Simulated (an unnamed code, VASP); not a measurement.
## Two plane-wave programs on MoS2

File INCAR:

```
SYSTEM = MoS2
PREC = Accurate ; ENCUT = 520
EDIFF = 1E-6 ; ISMEAR = 0
SIGMA = 0.05 ; LREAL = .FALSE.
LASPH = .TRUE. ; NELM = 60
ALGO = Normal ; ISIF = 2
LWAVE = .FALSE. ; LCHARG = .FALSE.
GGA = PE ; IVDW = 12
NBANDS = 35
```

File KPOINTS:

```
Automatic mesh
0
G
  12 12 2
  0 0 0
```

POSCAR

```
MoS2
1.0
    3.1658811899      0.0094993930     -0.0179129153
   -1.5747138794      2.6938930688     -0.0014643729
   -0.0687699278     -0.0461959604     12.1548550091
Mo S
2 4
Direct
    0.3339207722      0.6632366371      0.2500982692
    0.6653783582      0.3345217898      0.7487584088
    0.3304949599      0.6646323090      0.6227075137
    0.6653746678      0.3320923117      0.1207916473
    0.3365816679      0.6732505783      0.8795433153
    0.6682495740      0.3322663742      0.3781008456
```

Input for the unnamed code:

```yaml
crystal:
  lattice:
    - [3.1658811899, 0.009499393, -0.0179129153]
    - [-1.5747138794, 2.6938930688, -0.0014643729]
    - [-0.0687699278, -0.0461959604, 12.1548550091]
  atoms:
    - { symbol: Mo, position: [0.3339207722, 0.6632366371, 0.2500982692] }
    - { symbol: Mo, position: [0.6653783582, 0.3345217898, 0.7487584088] }
    - { symbol: S, position: [0.3304949599, 0.664632309, 0.6227075137] }
    - { symbol: S, position: [0.6653746678, 0.3320923117, 0.1207916473] }
    - { symbol: S, position: [0.3365816679, 0.6732505783, 0.8795433153] }
    - { symbol: S, position: [0.668249574, 0.3322663742, 0.3781008456] }
basis:
  ecutwfc: 420
kpoints:
  mp_grid: { grid: [12, 12, 2] }
hamiltonian:
  xc: pbe
  dispersion: d3bj
scf:
  occupations: { method: gaussian, width: 0.05 }
output:
  forces: true
  stress: true
  eigenvalues: true
```

Change from the starting cell: cell sheared at random, sigma 0.03, atoms nudged by 0.01 Å.

Alike in both runs: task single point; functional PBE; dispersion D3(BJ); k mesh 12 × 12 × 2; occupations gaussian, width 0.05 eV; no spin polarisation.

|  | VASP | unnamed code |
| --- | --- | --- |
| version | VASP 6.6.1 | unnamed code |
| potentials or method | VASP PAW PBE potentials, release 64 (Mo_sv, S) | scalar-relativistic, plane waves, PAW |
| plane-wave cutoff (eV) | 520 | 420 |
| valence electrons in the cell | 52 | 52 |

|  | VASP | unnamed code | unnamed code less VASP |
| --- | --- | --- | --- |
| gap on the k mesh at the Fermi level (eV) | 0.82 | 0.81 | -0.016 |
| least direct gap on the mesh (eV) | 1.72 | 1.72 | -0.004 |
| pressure (GPa) | 1.0 | 1.2 | +0.16 |
| traceless stress, the component that is largest in VASP (GPa) | 1.58 | 1.56 | -0.023 |
| rms of the force components (eV/Å) | 0.299 | 0.301 | +0.0022 |

Atom by atom the forces differ by 0.006 eV/Å (rms over components).

How long it took:

- unnamed code: 17 s of wall time on 2 threads of an Intel Xeon Platinum 8375C (Ice Lake), started by `dft run input.yaml --threads 2 --pin off --max-ram 5120MiB --backend cpu --events-out ev --progress --plain --runs-dir out`.

Each time is that of a single run on a host shared with other jobs, which can slow it. A time includes anything else that the run computed. The unnamed code was a development build. These times show the scale of the cost.
